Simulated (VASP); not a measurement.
# Ir (Fm-3m) in VASP: notebook

Ir is run at these levels: LDA; tasks: relaxation of cell and atoms, single point.

Everything below comes from runs of VASP 6.6.1. Logs are shortened: lines on timing, memory, paths and dates and some standing lists are left out, and cuts for length are marked.

**1. The cell of the first run**

Symmetry: Fm-3m, No. 225, cubic system. The conventional cell has a = 3.812 Å, b = 3.812 Å, c = 3.812 Å, α = 90.00°, β = 90.00°, γ = 90.00°. Ir (site symmetry m-3m) has 12 Ir at 2.70 Å within 3.6 Å.

**2. Relaxation of cell and atoms, LDA**

The input, INCAR:

```
  ALGO = Normal
  EDIFF = 1E-7
  EDIFFG = -0.005
  ENCUT = 500
  GGA_COMPAT = F
  IBRION = 2
  ISIF = 3
  ISMEAR = -1
  LASPH = T
  LCHARG = F
  LREAL = F
  LWAVE = F
  NELM = 120
  NELMIN = 4
  NSW = 60
  PREC = Accurate
  SIGMA = 0.08
```

The input, KPOINTS:

```
k-points
0
Gamma
  18 18 18
```

The input, POSCAR:

```
Ir
1.0
    0.0000000000      1.9058453410      1.9058453410
    1.9058453410      0.0000000000      1.9058453410
    1.9058453410      1.9058453410      0.0000000000
Ir
1
Direct
    0.0000000000      0.0000000000      0.0000000000
```

Potentials or basis: VASP PAW LDA potentials, release 64 (Ir).

Started as:

```console
> cat potpaw_LDA.64/Ir/POTCAR > POTCAR
> mpirun -np 1 vasp_std > vasp.out
```

OUTCAR:

```text
EDIFF = 1E-7
   EDIFFG = -0.005
   ENCUT = 500
   IBRION = 2
   ISIF = 3
   ISMEAR = -1
   LASPH = T
   LREAL = F
   NELM = 120
   NELMIN = 4
   NSW = 60
   PREC = Accurate

 ion  position               nearest neighbor table
   1  0.000  0.000  0.000-

  LATTYP: Found a face centered cubic cell.
 ALAT       =     3.8116906820

  Lattice vectors:

 A1 = (   0.0000000000,   1.9058453410,   1.9058453410)
 A2 = (   1.9058453410,   0.0000000000,   1.9058453410)
 A3 = (   1.9058453410,   1.9058453410,   0.0000000000)

Analysis of symmetry for initial positions (statically):
=====================================================================
 Subroutine PRICEL returns:
 Original cell was already a primitive cell.

 Routine SETGRP: Setting up the symmetry group for a
 face centered cubic supercell.

 Subroutine GETGRP returns: Found 48 space group operations
 (whereof 48 operations were pure point group operations)
 out of a pool of 48 trial point group operations.

The static configuration has the point symmetry O_h .

Analysis of symmetry for dynamics (positions and initial velocities):
=====================================================================
 Subroutine PRICEL returns:
 Original cell was already a primitive cell.

 Routine SETGRP: Setting up the symmetry group for a
 face centered cubic supercell.

 Subroutine GETGRP returns: Found 48 space group operations
 (whereof 48 operations were pure point group operations)
 out of a pool of 48 trial point group operations.

The dynamic configuration has the point symmetry O_h .

 Subroutine INISYM returns: Found 48 space group operations
 (whereof 48 operations are pure point group operations),
 and found     1 'primitive' translations

----------------------------------------------------------------------------------------

                                     Primitive cell

  volume of cell :      13.8450

  direct lattice vectors                    reciprocal lattice vectors
     0.000000000  1.905845341  1.905845341    -0.262350774  0.262350774  0.262350774
     1.905845341  0.000000000  1.905845341     0.262350774 -0.262350774  0.262350774
     1.905845341  1.905845341  0.000000000     0.262350774  0.262350774 -0.262350774

  length of vectors
     2.695272329  2.695272329  2.695272329     0.454404870  0.454404870  0.454404870

  position of ions in fractional coordinates (direct lattice)
     0.000000000  0.000000000  0.000000000

  ion indices of the primitive-cell ions
   primitive index   ion index
                 1           1

----------------------------------------------------------------------------------------

 KPOINTS: k-points

Automatic generation of k-mesh.
 Grid dimensions read from file:
 generate k-points for:   18   18   18

 Generating k-lattice:

  Cartesian coordinates                     Fractional coordinates (reciprocal lattice)
    -0.014575043  0.014575043  0.014575043     0.055555556  0.000000000  0.000000000
     0.014575043 -0.014575043  0.014575043     0.000000000  0.055555556  0.000000000
     0.014575043  0.014575043 -0.014575043     0.000000000  0.000000000  0.055555556

  Length of vectors
     0.025244715  0.025244715  0.025244715

  Shift w.r.t. Gamma in fractional coordinates (k-lattice)
     0.000000000  0.000000000  0.000000000

 Subroutine IBZKPT returns following result:
 ===========================================

 Found    195 irreducible k-points:

 Following reciprocal coordinates:
            Coordinates               Weight
  0.000000  0.000000  0.000000      1.000000
  0.055556  0.000000  0.000000      8.000000
  0.111111  0.000000  0.000000      8.000000
  0.166667  0.000000  0.000000      8.000000
  0.222222  0.000000  0.000000      8.000000
  0.277778  0.000000  0.000000      8.000000
[... 16 lines left out ...]
 -0.277778  0.055556  0.000000     24.000000
 -0.222222  0.055556  0.000000     24.000000
 [... further k-points ...]
   k-points           NKPTS =    195   k-points in BZ     NKDIM =    195   number of bands    NBANDS=      8
   number of dos      NEDOS =    301   number of ions     NIONS =      1
   total plane-waves  NPLWV =   8000
   dimension x,y,z NGX =    20 NGY =   20 NGZ =   20
   dimension x,y,z NGXF=    40 NGYF=   40 NGZF=   40
   ions per type =               1
   NGX,Y,Z   is equivalent  to a cutoff of  12.34, 12.34, 12.34 a.u.
   NGXF,Y,Z  is equivalent  to a cutoff of  24.67, 24.67, 24.67 a.u.
 SYSTEM =  unknown system
   PREC   = accura    normal or accurate (medium, high low for compatibility)
   ISTART =      0    job   : 0-new  1-cont  2-samecut
   ICHARG =      2    charge: 1-file 2-atom 10-const
   ISPIN  =      1    spin polarized calculation?
   LNONCOLLINEAR =      F non collinear calculations
   LSORBIT =      F    spin-orbit coupling
   LASPH  =      T    aspherical Exc in radial PAW
   ENCUT  =  500.0 eV  36.75 Ry    6.06 a.u.   4.91  4.91  4.91*2*pi/ulx,y,z
   NELM   =    120;   NELMIN=  4; NELMDL= -5     # of ELM steps
   EDIFF  = 0.1E-06   stopping-criterion for ELM
   LREAL  =      F    real-space projection
   EDIFFG = -.5E-02   stopping-criterion for IOM
   NSW    =     60    number of steps for IOM
   IBRION =      2    ionic relax: 0-MD 1-quasi-New 2-CG
   NFREE  =      1    steps in history (QN), initial steepest desc. (CG)
   ISIF   =      3    stress and relaxation
   ISYM   =      2    0-nonsym 1-usesym 2-fastsym
   POTIM  = 0.5000    time-step for ionic-motion
   TEBEG  =    0.0;   TEEND  =   0.0 temperature during run
   PSTRESS=    0.0 pullay stress
   NELECT =       9.0000    total number of electrons
   NUPDOWN=      -1.0000    fix difference up-down
   EMIN   =  10.00;   EMAX   =-10.00  energy-range for DOS
   EFERMI =   0.00;   METHOD = LEGACY
   ISMEAR =    -1;   SIGMA  =   0.08  broadening in eV -4-tet -1-fermi 0-gaus
   EFERMI_NEDOS =   21; number of points for ismear=-14 and -15
   IALGO  =     38    algorithm
   IMIX   =      4    mixing-type and parameters
     AMIX     =   0.40;   BMIX     =  1.00
     AMIX_MAG =   1.60;   BMIX_MAG =  1.00
  volume/ion in A,a.u.               =      13.85        93.43
  Fermi-wavevector in a.u.,A,eV,Ry     =   1.418158  2.679930 27.363666  2.011173
  Thomas-Fermi vector in A             =   2.539313
   LORBIT       =      0    0 simple, 1 ext, 2 COOP (PROOUT), +10 PAW based schemes
   GGA     = CA    functional components
   LHFCALC =     F    Hartree Fock is set to
   AEXX    =    0.0000 exact exchange contribution
   IVDW    =     0    specifies the selected vdW correction
   LEPSILON=     F    determine dielectric tensor
   LRPA    =     F    only Hartree local field effects (RPA)
 conjugate gradient relaxation of ions
 non-spin polarized calculation
  energy-cutoff  :      500.00
  volume of cell :       13.85
 maximum number of plane-waves:       361
   NGX =  9   NGY =  9   NGZ =  9

--------------------------------------- Ionic step        1  -------------------------------------------

 number of electron       9.0000001 magnetization

 Free energy of the ion-electron system (eV)
  ---------------------------------------------------
  ext. energy  EPLUGINS =         0.00000000
  ---------------------------------------------------
  free energy    TOTEN  =       -10.33603700 eV

  energy without entropy =      -10.31706451  energy(sigma->0) =      -10.32655075

------------------------ aborting loop because EDIFF is reached ----------------------------------------

  FORCE on cell =-STRESS in cart. coord.  units (eV):
  Direction    XX          YY          ZZ          XY          YZ          ZX
  --------------------------------------------------------------------------------------
  -------------------------------------------------------------------------------------
  Total        0.2143450      0.2143450      0.2143450      0.0000000      0.0000000      0.0000000
  in kB       24.8045324     24.8045324     24.8045324      0.0000000      0.0000000      0.0000000
  external PRESSURE =      24.8045324 kB  Pullay stress =       0.0000000 kB

 VOLUME and BASIS-vectors are now :
 -----------------------------------------------------------------------------
  energy-cutoff  :      500.00
  volume of cell :       13.85
      direct lattice vectors                 reciprocal lattice vectors
     0.000000000  1.905845341  1.905845341    -0.262350774  0.262350774  0.262350774
     1.905845341  0.000000000  1.905845341     0.262350774 -0.262350774  0.262350774
     1.905845341  1.905845341  0.000000000     0.262350774  0.262350774 -0.262350774
[... 36 lines left out ...]
 POSITION                                       TOTAL-FORCE (eV/Angst)
 -----------------------------------------------------------------------------------
      0.00000      0.00000      0.00000         0.000000      0.000000      0.000000
 -----------------------------------------------------------------------------------
    total drift:                                0.000000      0.000000      0.000000

  FREE ENERGIE OF THE ION-ELECTRON SYSTEM (eV)
  ---------------------------------------------------
  free  energy   TOTEN  =       -10.3261353715 eV

  energy  without entropy=      -10.3062165242  energy(sigma->0) =      -10.31617595

--------------------------------------- Ionic step        3  -------------------------------------------

 number of electron       9.0000001 magnetization

 Free energy of the ion-electron system (eV)
  ---------------------------------------------------
  ext. energy  EPLUGINS =         0.00000000
  ---------------------------------------------------
  free energy    TOTEN  =       -10.33668329 eV

  energy without entropy =      -10.31752709  energy(sigma->0) =      -10.32710519

 E-fermi :  10.6026     XC(G=0): -14.2290

 val. band max:       10.5881395038   @ k =  -0.3333   0.1667   0.0556
 cond. band min:      10.6027668898   @ k =   0.5000   0.3889   0.0556
 fundamental gap:      0.0146273860
 Fermi energy:        10.6025662243

 k-point     1 :       0.0000    0.0000    0.0000
  band No.  band energies     occupation
      1      -0.6879      2.00000
      2       6.5749      2.00000
      3       6.5749      2.00000
      4       6.5749      2.00000
      5       9.3693      2.00000
      6       9.3693      2.00000
      7      24.8967      0.00000
      8      30.5283      0.00000

 k-point     2 :       0.0556    0.0000    0.0000
  band No.  band energies     occupation
      1      -0.5478      2.00000
      2       6.4995      2.00000
      3       6.6366      2.00000
      4       6.6366      2.00000
      5       9.3286      2.00000
      6       9.3286      2.00000
      7      25.1419      0.00000
      8      29.7905      0.00000
[... 221 lines left out ...]
 k-point    23 :      -0.2778    0.0556    0.0000
  band No.  band energies     occupation
      1       2.1119      2.00000
      2       6.2826      2.00000
      3       6.9037      2.00000
      4       7.0110      2.00000
      5       9.5544      2.00000
      6      10.5019      1.55740
      7      23.2388      0.00000
      8      27.0264      0.00000

 k-point    24 :      -0.2222    0.0556    0.0000
  band No.  band energies     occupation
      1       1.5516      2.00000
      2       5.9105      2.00000
      3       7.0517      2.00000
      4       7.1433      2.00000
      5       9.0596      2.00000
      6       9.9473      1.99945
      7      24.8314      0.00000
      8      27.6657      0.00000

 [... further k-points ...]

------------------------ aborting loop because EDIFF is reached ----------------------------------------

  FORCE on cell =-STRESS in cart. coord.  units (eV):
  Direction    XX          YY          ZZ          XY          YZ          ZX
  --------------------------------------------------------------------------------------
  -------------------------------------------------------------------------------------
  Total       -0.0025185     -0.0025185     -0.0025185      0.0000000      0.0000000      0.0000000
  in kB       -0.2896699     -0.2896699     -0.2896699      0.0000000      0.0000000      0.0000000
  external PRESSURE =      -0.2896699 kB  Pullay stress =       0.0000000 kB

 VOLUME and BASIS-vectors are now :
 -----------------------------------------------------------------------------
  energy-cutoff  :      500.00
  volume of cell :       13.93
      direct lattice vectors                 reciprocal lattice vectors
     0.000000000  1.909734997  1.909734997    -0.261816430  0.261816430  0.261816430
     1.909734997  0.000000000  1.909734997     0.261816430 -0.261816430  0.261816430
     1.909734997  1.909734997  0.000000000     0.261816430  0.261816430 -0.261816430

 POSITION                                       TOTAL-FORCE (eV/Angst)
 -----------------------------------------------------------------------------------
      0.00000      0.00000      0.00000         0.000000      0.000000      0.000000
 -----------------------------------------------------------------------------------
    total drift:                                0.000000      0.000000      0.000000

  FREE ENERGIE OF THE ION-ELECTRON SYSTEM (eV)
  ---------------------------------------------------
  free  energy   TOTEN  =       -10.3366832924 eV

  energy  without entropy=      -10.3175270861  energy(sigma->0) =      -10.32710519

 reached required accuracy - stopping structural energy minimisation
```

Wall time 34 s (1 thread of Intel Xeon (Emerald Rapids), shared host); peak memory 0.15 GiB.

What came out:

| Quantity | Value |
| --- | --- |
| Free energy | -10.3367 eV |
| Relaxed volume | 13.93 Å³/atom |
| Relaxed cell | a = 2.701 Å, b = 2.701 Å, c = 2.701 Å, α = 60.00°, β = 60.00°, γ = 60.00° |
| Space group after relaxing (to 0.1 Å) | Fm-3m (No. 225) |
| Energy gained by relaxing | 0.6 meV/atom |
| Ionic steps | 3 |
| Pressure after relaxing | 0.0 GPa |
| Band gap on the k mesh | zero (an odd number of electrons rules out a gap without spin polarisation) |

Step by step:
```tsv
step	energy change (eV)	largest force (eV/Å)	pressure (GPa)	volume (Å³)
1	0.0000	0.0000	2.48	13.84
2	0.0099	0.0000	-9.42	14.28
3	-0.0006	0.0000	-0.03	13.93
```

Final structure:
```xyz
1
Lattice="0.0000 1.9097 1.9097 1.9097 0.0000 1.9097 1.9097 1.9097 0.0000" Properties=species:S:1:pos:R:3 pbc="T T T"
Ir    0.0000    0.0000    0.0000
```

Caveat: spin-orbit coupling is left out, which moves the levels of the heavy elements.

**3. Single point, LDA**

This run uses another cell than the first one, of 11.36 Å³/atom.

The input, INCAR:

```
PREC = Accurate
ENCUT = 500
EDIFF = 1E-6
ISMEAR = -1
SIGMA = 0.08
LREAL = False
LASPH = True
NELM = 120
ALGO = Normal
ISIF = 2
LWAVE = False
LCHARG = False
GGA = CA
NBANDS = 10
GGA_COMPAT = False
```

The input, KPOINTS:

```
Automatic mesh
0
Gamma
  18 18 18
```

The input, POSCAR:

```
Ir
1.0
    0.0000000000      1.7841141855      1.7841141855
    1.7841141855      0.0000000000      1.7841141855
    1.7841141855      1.7841141855      0.0000000000
Ir
1
Direct
    0.0000000000      0.0000000000      0.0000000000
```

Potentials or basis: VASP PAW LDA potentials, release 64 (Ir).

Started as:

```console
> cat potpaw_LDA.64/Ir/POTCAR > POTCAR
> mpirun -np 1 vasp_std > vasp.out
```

OUTCAR:

```text
PREC = Accurate
   ENCUT = 500
   EDIFF = 1E-6
   ISMEAR = -1
   LREAL = False
   LASPH = True
   NELM = 120
   ISIF = 2
   GGA = CA

 ion  position               nearest neighbor table
   1  0.000  0.000  0.000-

  LATTYP: Found a face centered cubic cell.
 ALAT       =     3.5682283710

  Lattice vectors:

 A1 = (   0.0000000000,   1.7841141855,   1.7841141855)
 A2 = (   1.7841141855,   0.0000000000,   1.7841141855)
 A3 = (   1.7841141855,   1.7841141855,   0.0000000000)

Analysis of symmetry for initial positions (statically):
=====================================================================
 Subroutine PRICEL returns:
 Original cell was already a primitive cell.

 Routine SETGRP: Setting up the symmetry group for a
 face centered cubic supercell.

 Subroutine GETGRP returns: Found 48 space group operations
 (whereof 48 operations were pure point group operations)
 out of a pool of 48 trial point group operations.

The static configuration has the point symmetry O_h .

Analysis of symmetry for dynamics (positions and initial velocities):
[... 162 lines left out ...]

 k-point     1 :       0.0000    0.0000    0.0000
  band No.  band energies     occupation
      1       1.0273      2.00000
      2       9.1749      2.00000
      3       9.1749      2.00000
      4       9.1749      2.00000
      5      13.0097      2.00000
      6      13.0097      2.00000
      7      28.2560      0.00000
      8      35.2023      0.00000
      9      35.2023      0.00000
     10      35.2023      0.00000
[... 287 lines left out ...]
 k-point    24 :      -0.2222    0.0556    0.0000
  band No.  band energies     occupation
      1       3.6398      2.00000
      2       8.3868      2.00000
      3       9.7989      2.00000
      4       9.9088      2.00000
      5      12.4994      2.00000
      6      13.7638      1.99998
      7      29.1997      0.00000
      8      33.0633      0.00000
      9      38.9399      0.00000
     10      40.8092      0.00000

 [... further k-points ...]

------------------------ aborting loop because EDIFF is reached ----------------------------------------

  FORCE on cell =-STRESS in cart. coord.  units (eV):
  Direction    XX          YY          ZZ          XY          YZ          ZX
  --------------------------------------------------------------------------------------
  -------------------------------------------------------------------------------------
  Total        9.7013959      9.7013959      9.7013959     -0.0000000     -0.0000000      0.0000000
  in kB     1368.5065422   1368.5065422   1368.5065422     -0.0000000     -0.0000000      0.0000000
  external PRESSURE =    1368.5065422 kB  Pullay stress =       0.0000000 kB

 VOLUME and BASIS-vectors are now :
 -----------------------------------------------------------------------------
  energy-cutoff  :      500.00
  volume of cell :       11.36
      direct lattice vectors                 reciprocal lattice vectors
     0.000000000  1.784114186  1.784114186    -0.280251121  0.280251121  0.280251121
     1.784114186  0.000000000  1.784114186     0.280251121 -0.280251121  0.280251121
     1.784114186  1.784114186  0.000000000     0.280251121  0.280251121 -0.280251121

 POSITION                                       TOTAL-FORCE (eV/Angst)
 -----------------------------------------------------------------------------------
      0.00000      0.00000      0.00000         0.000000      0.000000      0.000000
 -----------------------------------------------------------------------------------
    total drift:                                0.000000     -0.000000     -0.000000

  FREE ENERGIE OF THE ION-ELECTRON SYSTEM (eV)
  ---------------------------------------------------
  free  energy   TOTEN  =        -9.4360882149 eV

  energy  without entropy=       -9.4223122849  energy(sigma->0) =       -9.42920025
```

stdout:

```text
POSCAR found type information on POSCAR Ir
 POSCAR found :  1 types and       1 ions
 scaLAPACK will be used
 LDA part: xc-table for (Slater(with rela. corr.)+CA(PZ))
 , standard interpolation
 POSCAR, INCAR and KPOINTS ok, starting setup
 FFT: planning ... GRIDC
 FFT: planning ... GRID_SOFT
 FFT: planning ... GRID
 WAVECAR not read
 entering main loop
```

It took 16 s on 1 thread of Intel Xeon 8481C, shared host; peak memory 0.13 GiB.

Results:

```yaml
Free_energy: -9.4361 eV
Pressure: 136.9 GPa
Band_gap_on_the_k_mesh: zero (an odd number of electrons rules out a gap without spin polarisation)
```

Caveat: the cell stands under pressure; spin-orbit coupling is left out, which moves the levels of the heavy elements.

The gap in the log of VASP goes by the Fermi energy; the results here count the filled bands.